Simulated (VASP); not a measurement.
# PbSe2 (fluorite type) (Fm-3m) in VASP: electric field gradients with PBE

Aim: the electric field gradients of PbSe2 (fluorite type) with PBE.

All numbers are computed with VASP 6.6.1; they aren't measurements. Logs are shortened: lines on timing, memory, paths and dates and some standing lists are left out, and cuts for length are marked.

### 1 The cell of the first run

The structure is cubic, space group Fm-3m (No. 225). The conventional cell has a = 7.124 Å, b = 7.124 Å, c = 7.124 Å, α = 90.00°, β = 90.00°, γ = 90.00°. Pb (site symmetry m-3m) has 8 Se at 3.08 Å within 4.1 Å. Se (site symmetry -43m) has 4 Pb at 3.08 Å and 6 Se at 3.56 Å within 4.1 Å.

### 2 Electric field gradients, PBE

INCAR reads:

```
SYSTEM = PbSe2
  PREC = Accurate
  ENCUT = 400
  EDIFF = 1E-8
  ISMEAR = -1
  SIGMA = 0.03
  LREAL = .FALSE.
  LASPH = .TRUE.
  NELM = 120
  ALGO = Normal
  ISIF = 2
  LWAVE = .FALSE.
  LCHARG = .FALSE.
  GGA = PE
  LEFG = .TRUE.
  NBANDS = 20
  GGA_COMPAT = .FALSE.
```

KPOINTS reads:

```
regular mesh
0
G
  9 9 9
  0 0 0
```

POSCAR reads:

```
PbSe2
1.0
    0.0000000000      3.5618365266      3.5618365266
    3.5618365266      0.0000000000      3.5618365266
    3.5618365266      3.5618365266      0.0000000000
Pb Se
1 2
Direct
    0.0000000000      0.0000000000      0.0000000000
    0.2500000000      0.2500000000      0.2500000000
    0.7500000000      0.7500000000      0.7500000000
```

Potentials or basis: VASP PAW PBE potentials, release 64 (Pb_d, Se).

The run is started by

```bash
$ cat potpaw_PBE.64/Pb_d/POTCAR potpaw_PBE.64/Se/POTCAR > POTCAR
$ mpirun -np 1 vasp_std > vasp.out
```

OUTCAR:

```text
SYSTEM = PbSe2
   PREC = Accurate
   ENCUT = 400
   EDIFF = 1E-8
   ISMEAR = -1
   LREAL = .FALSE.
   LASPH = .TRUE.
   NELM = 120
   ISIF = 2
   GGA = PE

 ion  position               nearest neighbor table
   1  0.000  0.000  0.000-   3 3.08   3 3.08   3 3.08   2 3.08   2 3.08   2 3.08   3 3.08   2 3.08

   2  0.250  0.250  0.250-   1 3.08   1 3.08   1 3.08   1 3.08
   3  0.750  0.750  0.750-   1 3.08   1 3.08   1 3.08   1 3.08

  LATTYP: Found a face centered cubic cell.
 ALAT       =     7.1236730532

  Lattice vectors:

 A1 = (   0.0000000000,   3.5618365266,   3.5618365266)
 A2 = (   3.5618365266,   0.0000000000,   3.5618365266)
 A3 = (   3.5618365266,   3.5618365266,   0.0000000000)

Analysis of symmetry for initial positions (statically):
=====================================================================
 Subroutine PRICEL returns:
 Original cell was already a primitive cell.

 Routine SETGRP: Setting up the symmetry group for a
 face centered cubic supercell.

 Subroutine GETGRP returns: Found 48 space group operations
 (whereof 48 operations were pure point group operations)
 out of a pool of 48 trial point group operations.

The static configuration has the point symmetry O_h .

Analysis of symmetry for dynamics (positions and initial velocities):
=====================================================================
 Subroutine PRICEL returns:
 Original cell was already a primitive cell.

 Routine SETGRP: Setting up the symmetry group for a
 face centered cubic supercell.

 Subroutine GETGRP returns: Found 48 space group operations
 (whereof 48 operations were pure point group operations)
 out of a pool of 48 trial point group operations.

The dynamic configuration has the point symmetry O_h .

 Subroutine INISYM returns: Found 48 space group operations
 (whereof 48 operations are pure point group operations),
 and found     1 'primitive' translations

----------------------------------------------------------------------------------------

                                     Primitive cell

  volume of cell :      90.3758

  direct lattice vectors                    reciprocal lattice vectors
     0.000000000  3.561836527  3.561836527    -0.140377021  0.140377021  0.140377021
     3.561836527  0.000000000  3.561836527     0.140377021 -0.140377021  0.140377021
     3.561836527  3.561836527  0.000000000     0.140377021  0.140377021 -0.140377021

  length of vectors
     5.037197523  5.037197523  5.037197523     0.243140132  0.243140132  0.243140132

  position of ions in fractional coordinates (direct lattice)
     0.000000000  0.000000000  0.000000000
     0.250000000  0.250000000  0.250000000
     0.750000000  0.750000000  0.750000000

  ion indices of the primitive-cell ions
   primitive index   ion index
                 1           1
                 2           2
                 3           3

----------------------------------------------------------------------------------------

 KPOINTS: regular mesh

Automatic generation of k-mesh.
 Grid dimensions read from file:
 generate k-points for:    9    9    9

 Generating k-lattice:

  Cartesian coordinates                     Fractional coordinates (reciprocal lattice)
    -0.015597447  0.015597447  0.015597447     0.111111111  0.000000000  0.000000000
     0.015597447 -0.015597447  0.015597447     0.000000000  0.111111111  0.000000000
     0.015597447  0.015597447 -0.015597447     0.000000000  0.000000000  0.111111111

  Length of vectors
     0.027015570  0.027015570  0.027015570

  Shift w.r.t. Gamma in fractional coordinates (k-lattice)
     0.000000000  0.000000000  0.000000000

 Subroutine IBZKPT returns following result:
 ===========================================

 Found     35 irreducible k-points:

 Following reciprocal coordinates:
            Coordinates               Weight
  0.000000  0.000000  0.000000      1.000000
  0.111111  0.000000  0.000000      8.000000
  0.222222  0.000000  0.000000      8.000000
  0.333333  0.000000  0.000000      8.000000
  0.444444  0.000000  0.000000      8.000000
  0.111111  0.111111  0.000000      6.000000
[... 16 lines left out ...]
 -0.333333  0.333333  0.000000     12.000000
  0.444444  0.444444  0.000000      6.000000
 [... further k-points ...]
   k-points           NKPTS =     35   k-points in BZ     NKDIM =     35   number of bands    NBANDS=     20
   number of dos      NEDOS =    301   number of ions     NIONS =      3
   total plane-waves  NPLWV =  46656
   dimension x,y,z NGX =    36 NGY =   36 NGZ =   36
   dimension x,y,z NGXF=    72 NGYF=   72 NGZF=   72
   ions per type =               1   2
   NGX,Y,Z   is equivalent  to a cutoff of  11.88, 11.88, 11.88 a.u.
   NGXF,Y,Z  is equivalent  to a cutoff of  23.76, 23.76, 23.76 a.u.
 SYSTEM =  PbSe2
   PREC   = accura    normal or accurate (medium, high low for compatibility)
   ISTART =      0    job   : 0-new  1-cont  2-samecut
   ICHARG =      2    charge: 1-file 2-atom 10-const
   ISPIN  =      1    spin polarized calculation?
   LNONCOLLINEAR =      F non collinear calculations
   LSORBIT =      F    spin-orbit coupling
   LASPH  =      T    aspherical Exc in radial PAW
   ENCUT  =  400.0 eV  29.40 Ry    5.42 a.u.   8.21  8.21  8.21*2*pi/ulx,y,z
   NELM   =    120;   NELMIN=  2; NELMDL= -5     # of ELM steps
   EDIFF  = 0.1E-07   stopping-criterion for ELM
   LREAL  =      F    real-space projection
   EDIFFG = 0.1E-06   stopping-criterion for IOM
   NSW    =      0    number of steps for IOM
   IBRION =     -1    ionic relax: 0-MD 1-quasi-New 2-CG
   NFREE  =      0    steps in history (QN), initial steepest desc. (CG)
   ISIF   =      2    stress and relaxation
   ISYM   =      2    0-nonsym 1-usesym 2-fastsym
   POTIM  = 0.5000    time-step for ionic-motion
   TEBEG  =    0.0;   TEEND  =   0.0 temperature during run
   PSTRESS=    0.0 pullay stress
   NELECT =      26.0000    total number of electrons
   NUPDOWN=      -1.0000    fix difference up-down
   EMIN   =  10.00;   EMAX   =-10.00  energy-range for DOS
   EFERMI =   0.00;   METHOD = LEGACY
   ISMEAR =    -1;   SIGMA  =   0.03  broadening in eV -4-tet -1-fermi 0-gaus
   EFERMI_NEDOS =   21; number of points for ismear=-14 and -15
   IALGO  =     38    algorithm
   IMIX   =      4    mixing-type and parameters
     AMIX     =   0.40;   BMIX     =  1.00
     AMIX_MAG =   1.60;   BMIX_MAG =  1.00
  volume/ion in A,a.u.               =      30.13       203.30
  Fermi-wavevector in a.u.,A,eV,Ry     =   1.080725  2.042275 15.891157  1.167967
  Thomas-Fermi vector in A             =   2.216724
   LORBIT       =      0    0 simple, 1 ext, 2 COOP (PROOUT), +10 PAW based schemes
   GGA     = PE    functional components
   LHFCALC =     F    Hartree Fock is set to
   AEXX    =    0.0000 exact exchange contribution
   IVDW    =     0    specifies the selected vdW correction
   LEPSILON=     F    determine dielectric tensor
   LRPA    =     F    only Hartree local field effects (RPA)
 non-spin polarized calculation
  energy-cutoff  :      400.00
  volume of cell :       90.38
 maximum number of plane-waves:      1657
 NGX is ok and might be reduce to    36
   NGX = 17   NGY = 17   NGZ = 17

 number of electron      26.0000009 magnetization

 Free energy of the ion-electron system (eV)
  ---------------------------------------------------
  ext. energy  EPLUGINS =         0.00000000
  ---------------------------------------------------
  free energy    TOTEN  =       -10.25627660 eV

  energy without entropy =      -10.24446401  energy(sigma->0) =      -10.25037031

 E-fermi :   3.0897     XC(G=0):  -8.9858

 val. band max:        3.0756456565   @ k =  -0.4444   0.2222   0.0000
 cond. band min:       3.1203183948   @ k =  -0.4444   0.3333   0.1111
 fundamental gap:      0.0446727383
 Fermi energy:         3.0896642770

 k-point     1 :       0.0000    0.0000    0.0000
  band No.  band energies     occupation
      1     -13.1487      2.00000
      2     -13.1487      2.00000
      3     -13.1487      2.00000
      4     -13.1133      2.00000
      5     -13.1133      2.00000
      6     -10.1593      2.00000
[... 12 lines left out ...]
     19       9.7631      0.00000
     20       9.7631      0.00000
[... 507 lines left out ...]
 k-point    24 :       0.4444    0.4444    0.0000
  band No.  band energies     occupation
      1     -13.2010      2.00000
      2     -13.1319      2.00000
      3     -13.1319      2.00000
      4     -13.1180      2.00000
      5     -13.1087      2.00000
      6      -9.2130      2.00000
[... 12 lines left out ...]
     19      10.8810      0.00000
     20      11.9492      0.00000

 [... further k-points ...]
[... 5 lines left out ...]
  --------------------------------------------------------------------------------------
  -------------------------------------------------------------------------------------
  Total       -0.0017040     -0.0017040     -0.0017040      0.0000000      0.0000000     -0.0000000
  in kB       -0.0302088     -0.0302088     -0.0302088      0.0000000      0.0000000     -0.0000000
  external PRESSURE =      -0.0302088 kB  Pullay stress =       0.0000000 kB

 VOLUME and BASIS-vectors are now :
 -----------------------------------------------------------------------------
  energy-cutoff  :      400.00
  volume of cell :       90.38
      direct lattice vectors                 reciprocal lattice vectors
     0.000000000  3.561836527  3.561836527    -0.140377021  0.140377021  0.140377021
     3.561836527  0.000000000  3.561836527     0.140377021 -0.140377021  0.140377021
     3.561836527  3.561836527  0.000000000     0.140377021  0.140377021 -0.140377021

 POSITION                                       TOTAL-FORCE (eV/Angst)
 -----------------------------------------------------------------------------------
      0.00000      0.00000      0.00000        -0.000000     -0.000000     -0.000000
      1.78092      1.78092      1.78092         0.000000      0.000000      0.000000
      5.34275      5.34275      5.34275        -0.000000     -0.000000     -0.000000
 -----------------------------------------------------------------------------------
    total drift:                               -0.000000      0.000000      0.000000

  FREE ENERGIE OF THE ION-ELECTRON SYSTEM (eV)
  ---------------------------------------------------
  free  energy   TOTEN  =       -10.2562766023 eV

  energy  without entropy=      -10.2444640131  energy(sigma->0) =      -10.25037031

 Electric field gradients (V/A^2)
---------------------------------------------------------------------
 ion       V_xx      V_yy      V_zz      V_xy      V_xz      V_yz
---------------------------------------------------------------------
   1       0.000    -0.000     0.000     0.001     0.001     0.001
   2       0.000    -0.000     0.000     0.000     0.000     0.000
   3       0.000    -0.000     0.000     0.000     0.000     0.000
---------------------------------------------------------------------

 Electric field gradients after diagonalization (V/A^2)
 (convention: |V_zz| > |V_xx| > |V_yy|)
----------------------------------------------------------------------
 ion       V_xx      V_yy      V_zz     asymmetry (V_yy - V_xx)/ V_zz
----------------------------------------------------------------------
   1      -0.001    -0.001     0.003       0.000
   2      -0.000    -0.000     0.001       0.000
   3      -0.000    -0.000     0.001       0.000
----------------------------------------------------------------------

           NMR quadrupolar parameters

 Cq : quadrupolar parameter    Cq=e*Q*V_zz/h
 eta: asymmetry parameters     (V_yy - V_xx)/ V_zz
 Q  : nuclear electric quadrupole moment in mb (millibarn)
----------------------------------------------------------------------
 ion       Cq(MHz)       eta       Q (mb)
----------------------------------------------------------------------
   1       0.000       0.000       1.000
   2       0.000       0.000       1.000
   3       0.000       0.000       1.000
----------------------------------------------------------------------
```

Run time: 61 s. Hardware: 1 thread of Intel Xeon 6975P-C, shared host; peak memory 0.22 GiB.

Results:

```
Free energy : -10.2563 eV
Pressure    : 0.0 GPa
```

Levels at points of the mesh, in eV from the Fermi level:
```tsv
k point	band 9	band 10	band 11	band 12	band 13	band 14	band 15	band 16	band 17	band 18
(0.00, 0.00, 0.00)	-2.10	-2.10	-2.10	-0.96	-0.96	-0.96	2.48	2.48	2.48	6.52
```

Caveat: this odd mesh misses L, where the gap lies, so gap, dielectric constants and Born charges aren't listed; without QUAD_EFG the Cq values of the log hold for a quadrupole moment of 1 mb, not for the nuclei; spin-orbit coupling is left out, which moves the levels of the heavy elements.
